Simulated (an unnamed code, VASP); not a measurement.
**MoS2 in VASP and in the unnamed code**

File INCAR:

```
SYSTEM = MoS2
  PREC = Accurate
  ENCUT = 600
  EDIFF = 1E-6
  ISMEAR = 0
  SIGMA = 0.02
  LREAL = .False.
  LASPH = .True.
  NELM = 80
  ALGO = Normal
  ISIF = 3
  LWAVE = .False.
  LCHARG = .False.
  GGA = PE
  IVDW = 12
  IBRION = 2
  NSW = 100
  EDIFFG = -0.005
```

The input KPOINTS:

```
Automatic mesh
0
Gamma
  12 12 4
  0 0 0
```

File POSCAR:

```
MoS2
1.0
    3.1505063357      0.0000000000      0.0000000000
   -1.5752531678      2.7284185215      0.0000000000
    0.0000000000      0.0000000000     12.0817266479
Mo S
2 4
Direct
    0.3333333333      0.6666666667      0.2500000000
    0.6666666667      0.3333333333      0.7500000000
    0.3333333333      0.6666666667      0.6204028225
    0.6666666667      0.3333333333      0.1204028225
    0.3333333333      0.6666666667      0.8795971775
    0.6666666667      0.3333333333      0.3795971775
```

Input for the unnamed code:

```yaml
crystal:
  lattice:
    - [3.1505063375, 0.0, 0.0]
    - [-1.5752531688, 2.7284185231, 0.0]
    - [0.0, 0.0, 12.0817265292]
  atoms:
    - { symbol: Mo, position: [0.3333333333, 0.6666666667, 0.25] }
    - { symbol: Mo, position: [0.6666666667, 0.3333333333, 0.75] }
    - { symbol: S, position: [0.3333333333, 0.6666666667, 0.6204028214] }
    - { symbol: S, position: [0.6666666667, 0.3333333333, 0.1204028214] }
    - { symbol: S, position: [0.3333333333, 0.6666666667, 0.8795971786] }
    - { symbol: S, position: [0.6666666667, 0.3333333333, 0.3795971786] }
basis:
  ecutwfc: 420
kpoints:
  mp_grid: { grid: [12, 12, 4] }
hamiltonian:
  xc: pbe
  dispersion: d3bj
scf:
  occupations: { method: gaussian, width: 0.02 }
output:
  forces: true
  stress: true
  eigenvalues: true
  write_density: true
  write_potential: true
  elf: true
  volumetric_format: npy
relax:
  adjacent_minimum: "off"
  f_tol: 0.005
  max_steps: 80
  cell: { stress_tol: 0.05 }
```

Alike in both runs: task relaxation of cell and atoms; functional PBE; dispersion D3(BJ); k mesh 12 × 12 × 4; occupations gaussian, width 0.02 eV; no spin polarisation.

```csv
,VASP,unnamed code
version,VASP 6.6.1,unnamed code
potentials or method,"VASP PAW PBE potentials, release 64 (Mo_sv, S)","scalar-relativistic, plane waves, PAW"
plane-wave cutoff (eV),600,420
valence electrons in the cell,52,52
```

VASP gave:

| Quantity | Value |
| --- | --- |
| gap on the k mesh at the Fermi level, each at its own relaxed structure (eV) | 0.79 |
| relaxed volume (Å³/atom) | 17.29 |
| relaxed length of the cell vector where the two differ most in proportion (Å) | 12.077 |

Task: Which values does the unnamed code return?

Result: gap on the k mesh at the Fermi level, each at its own relaxed structure (eV): 0.78; relaxed volume (Å³/atom): 17.31; relaxed length of the cell vector where the two differ most in proportion (Å): 12.091.

Cost of the runs:

- unnamed code: 21 s of wall time on 2 threads of an Intel Xeon Platinum 8259CL (Skylake/Cascade Lake), started by `dft run input.yaml --threads 2 --pin off --max-ram 5120MiB --backend cpu --events-out ev --progress --plain --runs-dir out`.

Each time is that of a single run on a shared host, so it is rough. The unnamed code's time covers its whole relaxation, of 4 steps. The unnamed code was a development build. These times show the scale of the cost.
